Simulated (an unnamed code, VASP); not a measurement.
One calculation of ZnSe, two programs

File INCAR:

```
  ALGO = Normal
  EDIFF = 1E-6
  ENCUT = 520
  GGA = CA
  ISIF = 2
  ISMEAR = 0
  LASPH = True
  LCHARG = False
  LREAL = False
  LWAVE = False
  NBANDS = 16
  NELM = 100
  PREC = Accurate
  SIGMA = 0.1
```

KPOINTS

```
k-points
0
Gamma
  6 6 6
```

File POSCAR:

```
ZnSe
1.0
    0.0000000000      2.8324425400      2.8324425400
    2.8324425400      0.0000000000      2.8324425400
    2.8324425400      2.8324425400      0.0000000000
Zn Se
1 1
Direct
    0.0000000000      0.0000000000      0.0000000000
    0.2500000000      0.2500000000      0.2500000000
```

Input for the unnamed code:

```yaml
crystal:
  lattice:
    - [0.0, 2.83244254, 2.83244254]
    - [2.83244254, 0.0, 2.83244254]
    - [2.83244254, 2.83244254, 0.0]
  atoms:
    - { symbol: Zn, position: [0.0, 0.0, 0.0] }
    - { symbol: Se, position: [0.25, 0.25, 0.25] }
basis:
  ecutwfc: 600.0
kpoints:
  mp_grid: { grid: [6, 6, 6] }
hamiltonian:
  xc: lda
  pseudopotentials: { kind: paw, paw: { folder: soft_1 } }
scf:
  occupations: { method: gaussian, width: 0.1 }
output:
  forces: true
  stress: true
  eigenvalues: true
```

Alike in both runs: task single point; functional LDA; k mesh 6 × 6 × 6; occupations gaussian, width 0.1 eV; no spin polarisation.

```csv
,VASP,unnamed code
version,VASP 6.6.1,unnamed code
potentials or method,"VASP PAW LDA potentials, release 64 (Zn, Se), cutoff 520 eV","scalar-relativistic, plane waves, PAW"
valence electrons in the cell,18,28
```

```tsv
	VASP	unnamed code	unnamed code less VASP
gap on the k mesh at the Fermi level (eV)	1.07	1.03	-0.040
least direct gap on the mesh (eV)	1.07	1.03	-0.040
pressure (GPa)	-3.0	-3.3	-0.32
```

LDA's correlation is that of Perdew and Zunger in VASP and of Perdew and Wang (1992) in the unnamed code. VASP's potentials hold 18 valence electrons a cell and the unnamed code's 28, so a difference there can come from the potentials and not from the codes.

Cost of the runs:

|  | unnamed code | VASP |
| --- | --- | --- |
| wall time | 2 s | not given |
| run on | 2 threads | 1 core |
| processor | Intel Xeon Platinum 8259CL (Skylake/Cascade Lake) | AMD EPYC 7R43 (Zen 3) |
| launch command | `dft run input.yaml --threads 2 --pin off --max-ram 6144MiB --backend cpu --events-out ev --progress --plain --runs-dir out` | `mpirun -np 1 vasp_std > vasp.out` |

Each time is that of a single run on a host shared with other jobs, which can slow it. A time includes anything else that the run computed. The unnamed code was a development build.
